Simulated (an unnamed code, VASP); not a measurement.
Two plane-wave programs on Si

The input INCAR:

```
SYSTEM = Si
  PREC = Accurate
  ENCUT = 600
  EDIFF = 1E-6
  ISMEAR = 0
  SIGMA = 0.1
  LREAL = .FALSE.
  LASPH = .TRUE.
  NELM = 60
  ALGO = Normal
  ISIF = 3
  LWAVE = .FALSE.
  LCHARG = .FALSE.
  GGA = PE
  IBRION = 2
  NSW = 90
  EDIFFG = -0.04
```

The input KPOINTS:

```
Automatic mesh
0
G
  6 6 6
  0 0 0
```

POSCAR

```
Si
1.0
    2.9186495000      1.6850830700      1.9209237000
   -2.9186495000      1.6850830700      1.9209237000
    0.0000000000     -3.3701661500      1.9209237000
Si
3
Direct
    0.7156709300      0.2843290700      0.5000000000
    0.5000000000      0.7156709300      0.2843290700
    0.2843290700      0.5000000000      0.7156709300
```

Input for the unnamed code:

```yaml
crystal:
  lattice:
    - [2.9186495, 1.68508307, 1.9209237]
    - [-2.9186495, 1.68508307, 1.9209237]
    - [0.0, -3.37016615, 1.9209237]
  atoms:
    - { symbol: Si, position: [0.71567093, 0.28432907, 0.5] }
    - { symbol: Si, position: [0.5, 0.71567093, 0.28432907] }
    - { symbol: Si, position: [0.28432907, 0.5, 0.71567093] }
basis:
  ecutwfc: 420
kpoints:
  mp_grid: { grid: [6, 6, 6] }
hamiltonian:
  xc: pbe
scf:
  occupations: { method: gaussian, width: 0.1 }
  lower_state_search: "off"
output:
  forces: true
  stress: true
  eigenvalues: true
relax:
  adjacent_minimum: "off"
  f_tol: 0.04
  max_steps: 70
  cell: { stress_tol: 0.4 }
```

Alike in both runs: task relaxation of cell and atoms; functional PBE; k mesh 6 × 6 × 6; occupations gaussian, width 0.1 eV; no spin polarisation.

|  | VASP | unnamed code |
| --- | --- | --- |
| version | VASP 6.6.1 | unnamed code |
| potentials or method | VASP PAW PBE potentials, release 64 (Si), cutoff 600 eV | scalar-relativistic, plane waves, PAW |
| valence electrons in the cell | 12 | 12 |

The unnamed code gave:

```
gap on the k mesh at the Fermi level, each at its own relaxed structure (eV) : none
relaxed volume (Å³/atom)                                                     : 22.12
relaxed cell length with the largest relative difference (Å)                 : 4.081
```

Q: What did VASP give for the same quantities?

A: gap on the k mesh at the Fermi level, each at its own relaxed structure (eV): none; relaxed volume (Å³/atom): 22.21; relaxed cell length with the largest relative difference (Å): 4.089.

A gap of «none» marks a metal or a gap that the smearing closes.

Noted on VASP's run: the volume moved by over 15 %.

Time and hardware:

|  | unnamed code | VASP |
| --- | --- | --- |
| wall time | 15 s | not given |
| run on | 1 thread | 1 core |
| processor | Arm Neoverse V1 | Intel Xeon Platinum 8259CL (Skylake/Cascade Lake) |
| launch command | `dft run input.yaml --threads 1 --pin off --max-ram 2560MiB --backend cpu --events-out ev --progress --plain --runs-dir out` | `mpirun -np 1 vasp_std > vasp.out` |

Each run was timed once on a shared host, so it is rough. The unnamed code's time covers its whole relaxation, of 6 steps. The unnamed code was a development build. These times show the scale of the cost.
